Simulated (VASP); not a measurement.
A run of VASP 6.6.1 is set up as follows.

The input POSCAR:

```
NiO
1.0
    0.0000000000      2.1268120599      2.1268120599
    2.1268120599      0.0000000000      2.1268120599
    2.1268120599      2.1268120599      0.0000000000
Ni O
1 1
Direct
    0.0000000000      0.0000000000      0.0000000000
    0.5000000000      0.5000000000      0.5000000000
```

INCAR.step1

```
ALGO = Normal ; EDIFF = 1E-5
ENCUT = 770 ; GGA = PE
GGA_COMPAT = False ; ISMEAR = -1
ISPIN = 2 ; LASPH = True
LCHARG = False ; LMAXMIX = 4
LREAL = False ; LWAVE = True
MAGMOM = 1 0 ; NBANDS = 23
NELM = 200 ; PREC = Accurate
SIGMA = 0.05
```

The input INCAR.step2:

```
ALGO = Normal ; EDIFF = 1E-6
ENCUT = 770 ; GGA_COMPAT = False
ISIF = 2 ; ISMEAR = -1
ISPIN = 2 ; ISTART = 1
IVDW = 13 ; LASPH = True
LCHARG = False ; LMAXMIX = 4
LMIXTAU = True ; LORBIT = 11
LREAL = False ; LWAVE = False
MAGMOM = 1 0 ; METAGGA = R2SCAN
NBANDS = 23 ; NELM = 200
PREC = Accurate ; SIGMA = 0.05
VDW_A1 = 0.51559235 ; VDW_A2 = 5.77342911
VDW_S6 = 1.0 ; VDW_S8 = 0.6018749
```

KPOINTS

```
k-points
0
Gamma
  11 11 11
```

Potentials or basis: VASP PAW PBE potentials, release 64 (Ni_sv_GW, O).

Run with:

```console
$ cat potpaw_PBE.64/Ni_sv_GW/POTCAR potpaw_PBE.64/O/POTCAR > POTCAR
$ cp INCAR.step1 INCAR
$ mpirun -np 1 vasp_std > vasp.out
$ cp INCAR.step2 INCAR
$ mpirun -np 1 vasp_std > vasp.out
```

Task: Predict the site moments.

Result: Ni +1.71; O +0.26 μB.

Task: Estimate the band gap on the k mesh.

Result: 1.04 eV (least direct gap 1.88 eV).

Caveat: the cell stands under tension; an odd mesh through Γ misses points on the zone boundary, where band edges can lie; a cell with one magnetic atom can't hold antiferromagnetic order, which such compounds often take.

Time and hardware: the r2SCAN+D4 single point behind this (2 atoms in its input) took 6.3 min on one MPI rank of Intel Xeon Platinum 8488C (Sapphire Rapids). The host was shared with other jobs.
